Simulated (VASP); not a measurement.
Write the native input for VASP 6.6.1 that does the following.

```
Task                   : single point
Functional             : PBEsol
Dispersion             : D4
Potentials or basis    : VASP PAW PBE potentials, release 64 (S, Ti_sv)
Cutoff                 : 400 eV
k mesh                 : 12 × 12 × 1
Occupations            : gaussian, width 0.04 eV
Spin                   : no spin polarisation
Dipole correction      : yes
Further INCAR settings : ALGO = Normal; EDIFF = 1e-06; NBANDS = 19; NELMDL = -8
```

The structure of TiS2 lies in POSCAR:

```
TiS2
1.0
    3.4015266081      0.0000000000      0.0000000000
   -1.7007633041      2.9458084543      0.0000000000
    0.0000000000      0.0000000000     24.7000000000
S Ti
2 1
Direct
    0.3333333333      0.6666666667      0.5772994604
    0.0000000000      0.0000000000      0.6907817377
    0.6666666667      0.3333333333      0.6344852725
```

One way to write it, as run:

INCAR

```
ALGO = Normal ; DIPOL = 0.5 0.5 0.634
EDIFF = 1E-6 ; ENCUT = 400
GGA = PS ; GGA_COMPAT = False
IDIPOL = 3 ; ISIF = 2
ISMEAR = 0 ; IVDW = 13
LASPH = True ; LCHARG = False
LDIPOL = True ; LREAL = False
LWAVE = False ; NBANDS = 19
NELM = 120 ; NELMDL = -8
PREC = Accurate ; SIGMA = 0.04
```

KPOINTS

```
k-points
0
Gamma
  12 12 1
```

Potentials or basis: VASP PAW PBE potentials, release 64 (S, Ti_sv).

Run with:

```sh
$ cat potpaw_PBE.64/S/POTCAR potpaw_PBE.64/Ti_sv/POTCAR > POTCAR
$ mpirun -np 1 vasp_std > vasp.out
```

It gave:

The largest force is 0.155 eV/Å. The band gap on the k mesh is 0.01 eV (least direct gap 0.38 eV). The dispersion energy per atom is -0.110 eV.

Caveat: the smearing spreads over this small gap; the PAW data sets were made with another functional, which shifts forces and pressure a little.

Wall time 110 s on 1 thread of Intel Xeon 8259CL (shared host), peak memory 0.31 GiB.
